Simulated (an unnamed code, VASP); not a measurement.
## One calculation of Ca, two programs

The input INCAR:

```
ALGO     = Normal         # electronic algorithm
EDIFF    = 1E-6           # SCF threshold, eV
ENCUT    = 520            # plane-wave cutoff, eV
ISIF     = 2              # what is computed and relaxed
ISMEAR   = 0              # smearing method
LASPH    = True           # aspherical terms in the spheres
LCHARG   = False          # write CHGCAR
LREAL    = False          # projectors in reciprocal space
LWAVE    = False          # write WAVECAR
NBANDS   = 11             # bands
NELM     = 60             # most SCF steps
PREC     = Accurate       # precision mode
SIGMA    = 0.01           # smearing width, eV
```

The input KPOINTS:

```
k-points
0
Gamma
  10 10 10
```

The input POSCAR:

```
Ca
1.0
    0.0000000000      2.6714532750      2.6714532750
    2.6714532750      0.0000000000      2.6714532750
    2.6714532750      2.6714532750      0.0000000000
Ca
1
Direct
    0.0000000000      0.0000000000      0.0000000000
```

Input for the unnamed code:

```yaml
crystal:
  lattice:
    - [0.0, 2.671453275, 2.671453275]
    - [2.671453275, 0.0, 2.671453275]
    - [2.671453275, 2.671453275, 0.0]
  atoms:
    - { symbol: Ca, position: [0.0, 0.0, 0.0] }
hamiltonian:
  xc: lda
  pseudopotentials:
    kind: paw
    paw:
      Ca: "pseudopotentials/Ca.paw"
basis:
  ecutwfc: 420
  fft_grid_basis: typed
kpoints:
  mp_grid: { grid: [10, 10, 10], shift: [0, 0, 0] }
magnetization:
  spin_polarized: false
scf:
  occupations: { method: gaussian, width: 0.01 }
  lower_state_search: "off"
output:
  stress: true
  write_density: true
  write_potential: true
  elf: true
  volumetric_format: npy
```

Alike in both runs: task single point; functional LDA; k mesh 10 × 10 × 10; occupations gaussian, width 0.01 eV; no spin polarisation.

```csv
,VASP,unnamed code
version,VASP 6.6.1,unnamed code
potentials or method,"VASP PAW LDA potentials, release 64 (Ca_sv), cutoff 520 eV","plane waves (420 eV) with PAW, scalar-relativistic"
valence electrons in the cell,10,10
```

|  | VASP | unnamed code | unnamed code less VASP |
| --- | --- | --- | --- |
| pressure (GPa) | -0.1 | -0.1 | -0.02 |

LDA's correlation is that of Perdew and Zunger in VASP and of Perdew and Wang (1992) in the unnamed code.

Run times:

- unnamed code: 0.42 s of wall time on 2 threads of an Intel Xeon 6975P-C (Granite Rapids), started by `dft run input.yaml --threads 2 --pin off --max-ram 5120MiB --backend cpu --events-out ev --progress --plain --runs-dir out`.

Each time is that of a single run on a shared host, so it is rough. A run may also have computed things that aren't shown. The unnamed code was a development build. These times show the scale of the cost.
